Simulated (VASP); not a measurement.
## BaTe: relaxation of shape and atoms at fixed volume with PBE

BaTe:

```
Ba Te
1.0
     4.73564    0.00000    0.00000
    -2.36782    4.10119    0.00000
     0.00000    0.00000    8.36148
Ba Te
2 2
Direct
  0.00000 0.00000 0.00000
  0.00000 0.00000 0.50000
  0.33333 0.66667 0.75000
  0.66667 0.33333 0.25000
```

```yaml
Program: VASP 6.6.1
Task: relaxation of shape and atoms at fixed volume
Functional: PBE
Potentials_or_basis: VASP PAW PBE potentials, release 64 (Ba_sv, Te)
Cutoff: 600 eV
k_mesh: 6 × 6 × 4
Occupations: gaussian, width 0.02 eV
Spin: no spin polarisation
Dipole_correction: no
Further_INCAR_settings: ALGO = Normal; EDIFF = 1e-06; IBRION = 2; EDIFFG = -0.01; NSW = 50; ISIF = 4
```

```
Energy gained by relaxing : 0.2 meV/atom
Ionic steps               : 3
Pressure after relaxing   : 3.7 GPa
Band gap on the k mesh    : 1.49 eV (least direct gap 1.52 eV)
```

Step by step:
```csv
step,energy change (eV),largest force (eV/Å),pressure (GPa),volume (Å³)
1,0.0000,0.0000,3.69,162.39
2,-0.0005,0.0000,3.67,162.39
3,-0.0007,0.0000,3.66,162.39
```

Final structure:
```
Ba Te
1.0
     4.72360    0.00000    0.00000
    -2.36180    4.09076    0.00000
     0.00000    0.00000    8.40416
Ba Te
2 2
Direct
  0.00000 0.00000 0.00000
  0.00000 0.00000 0.50000
  0.33333 0.66667 0.75000
  0.66667 0.33333 0.25000
```

Levels at points of the mesh, in eV from the valence-band top:
```csv
k point,band 12,band 13,band 14,band 15,band 16,band 17,band 18,band 19,band 20
"(0.00, 0.00, 0.00)",-1.13,-1.13,-0.30,0.00,0.00,1.52,3.03,3.03,3.09
"(0.50, 0.00, 0.00)",-1.72,-1.30,-1.16,-0.79,-0.38,1.49,2.86,4.53,4.83
"(0.00, 0.00, 0.50)",-1.66,-0.67,-0.67,-0.67,-0.67,2.96,2.96,3.58,3.58
"(0.50, 0.00, 0.50)",-1.95,-1.15,-1.15,-0.88,-0.88,2.35,2.35,4.33,4.33
```

Wall time 2.9 min on 1 thread of Intel(R) Xeon(R) Platinum 8488C (Sapphire Rapids) (shared host), peak memory 0.37 GiB.

Caveat: spin-orbit coupling is left out, which moves the levels of the heavy elements. A k mesh can miss the band edges.
